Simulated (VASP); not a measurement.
Here is a VASP 6.6.1 calculation.

The input INCAR:

```
PREC     = Accurate       # precision mode
ENCUT    = 600            # plane-wave cutoff, eV
EDIFF    = 1E-6           # SCF threshold, eV
ISMEAR   = -1             # smearing method
SIGMA    = 0.05           # smearing width, eV
LREAL    = F              # projectors in reciprocal space
LASPH    = T              # aspherical terms in the spheres
NELM     = 100            # most SCF steps
ALGO     = Normal         # electronic algorithm
ISIF     = 3              # what is computed and relaxed
LWAVE    = F              # write WAVECAR
LCHARG   = F              # write CHGCAR
GGA      = PE             # functional
IBRION   = 2              # ionic algorithm
NSW      = 60             # ionic steps
EDIFFG   = -0.005         # ionic threshold
PSTRESS  = 86.0
```

The input KPOINTS:

```
regular mesh
0
Gamma
  15 15 8
```

Contents of POSCAR:

```
Se
1.0
    2.9758294170      0.0000000000      0.0000000000
   -1.4879147085      2.5771438725      0.0000000000
    0.0000000000      0.0000000000      4.8208436556
Se
2
Direct
    0.3333333333      0.6666666667      0.2500000000
    0.6666666667      0.3333333333      0.7500000000
```

Potentials or basis: VASP PAW PBE potentials, release 64 (Se).

Launch:

```console
$ cat potpaw_PBE.64/Se/POTCAR > POTCAR
$ mpirun -np 1 vasp_std > vasp.out
```

Problem. What does it give for the space group after relaxing (to 0.1 Å)?

Solution. P6_3/mmc (No. 194).

Problem. What does it give for the band gap on the k mesh?

Solution. Zero (bands 6 and 7 overlap by 2.98 eV).

Problem. Predict the relaxed cell.

Solution. a = 3.459 Å, b = 3.459 Å, c = 3.822 Å, α = 90.00°, β = 90.00°, γ = 120.00°.

Step by step:
| step | energy change (eV) | largest force (eV/Å) | pressure (GPa) | volume (Å³) |
| --- | --- | --- | --- | --- |
| 1 | 0.0000 | 0.0000 | 8.74 | 36.97 |
| 2 | -0.0570 | 0.0000 | 8.49 | 37.04 |
| 3 | -0.2455 | 0.0000 | 9.51 | 37.00 |
| 4 | -0.3424 | 0.0000 | 21.47 | 35.93 |
| 5 | -0.4203 | 0.0000 | 15.85 | 36.44 |
| 6 | -0.4081 | 0.0000 | 18.20 | 36.23 |
| 7 | -0.4340 | 0.0000 | 17.75 | 36.49 |
| 8 | -0.4952 | 0.0000 | 16.40 | 37.24 |
| 9 | -0.5138 | 0.0000 | 15.85 | 37.56 |
| 10 | -0.5477 | 0.0000 | 14.60 | 37.88 |
| 11 | -0.6315 | 0.0000 | 11.13 | 38.82 |
| 12 | -0.7269 | 0.0000 | 5.30 | 40.75 |
| 13 | -0.6830 | 0.0000 | 8.49 | 39.63 |
| 14 | -0.6808 | 0.0000 | 8.62 | 39.59 |
| 15 | -0.6807 | 0.0000 | 8.62 | 39.59 |
| 16 | -0.6806 | 0.0000 | 8.61 | 39.59 |
| 17 | -0.6802 | 0.0000 | 8.63 | 39.58 |
| 18 | -0.6804 | 0.0000 | 8.63 | 39.58 |
| 19 | -0.6811 | 0.0000 | 8.58 | 39.59 |

Caveat: the cell is relaxed towards a set pressure, so the run minimises the enthalpy, not the energy; a cell axis changed by over 15 % at a fixed basis, so the end point is rough.

Run time: the PBE cell relaxation behind this (2 atoms in its input) needed 4 min (wall time) on one MPI rank of Intel Xeon Platinum 8259CL (Skylake/Cascade Lake). The host was shared with other jobs.
